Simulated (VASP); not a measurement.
PtF2: single point with PBE

PtF2:

```xyz
3
Lattice="2.9654 -3.4258 0.0000 2.9654 3.4258 0.0000 0.0000 0.0000 3.1122" Properties=species:S:1:pos:R:3 pbc="T T T"
Pt    0.0000    0.0000    0.0000
F     4.6422    0.0000    1.5561
F     1.2886    0.0000    1.5561
```

The cell was generated, and may not be a known phase.

```
Program             : VASP 6.6.1
Task                : single point
Functional          : PBE
Potentials or basis : VASP PAW PBE potentials, release 64 (Pt_sv_GW, F)
Cutoff              : 700 eV
k mesh              : 6 × 6 × 10
Occupations         : gaussian, width 0.02 eV
Spin                : no spin polarisation
```

```yaml
Pressure: 0.0 GPa
Largest_force: 0.061 eV/Å
Band_gap_on_the_k_mesh: 1.24 eV (least direct gap 1.36 eV)
```

Forces in eV/Å, atoms in the order of the input:
```
Pt   0.000  0.000  0.000
F   -0.061  0.000  0.000
F    0.061  0.000  0.000
```

Stress tensor (GPa, compression positive):
```
 0.01  0.00  0.00
 0.00 -0.33  0.00
 0.00  0.00  0.29
```

Levels at points of the mesh, in eV from the valence-band top:
| k point | band 13 | band 14 | band 15 | band 16 | band 17 | band 18 | band 19 | band 20 |
| --- | --- | --- | --- | --- | --- | --- | --- | --- |
| (0.00, 0.00, 0.00) | -1.40 | -0.79 | -0.73 | -0.06 | 2.30 | 2.77 | 7.33 | 10.87 |
| (0.50, 0.00, 0.00) | -1.36 | -0.80 | -0.48 | -0.03 | 2.29 | 3.96 | 5.23 | 10.12 |
| (0.50, 0.50, 0.00) | -1.37 | -0.82 | -0.37 | 0.00 | 2.31 | 4.61 | 5.73 | 7.32 |
| (0.00, 0.00, 0.50) | -1.22 | -1.21 | -0.30 | -0.29 | 1.34 | 6.57 | 7.57 | 10.37 |
| (0.50, 0.00, 0.50) | -1.21 | -1.05 | -0.22 | -0.16 | 1.24 | 6.97 | 7.28 | 9.19 |
| (0.50, 0.50, 0.50) | -1.12 | -0.96 | -0.19 | -0.05 | 1.31 | 6.70 | 7.33 | 10.26 |

Wall time 85 s on 1 thread of Intel(R) Xeon(R) Platinum 8488C (Sapphire Rapids), with other jobs on the host, peak memory 0.32 GiB.

Caveat: spin-orbit coupling is left out, which moves the levels of the heavy elements. A k mesh can miss the band edges.
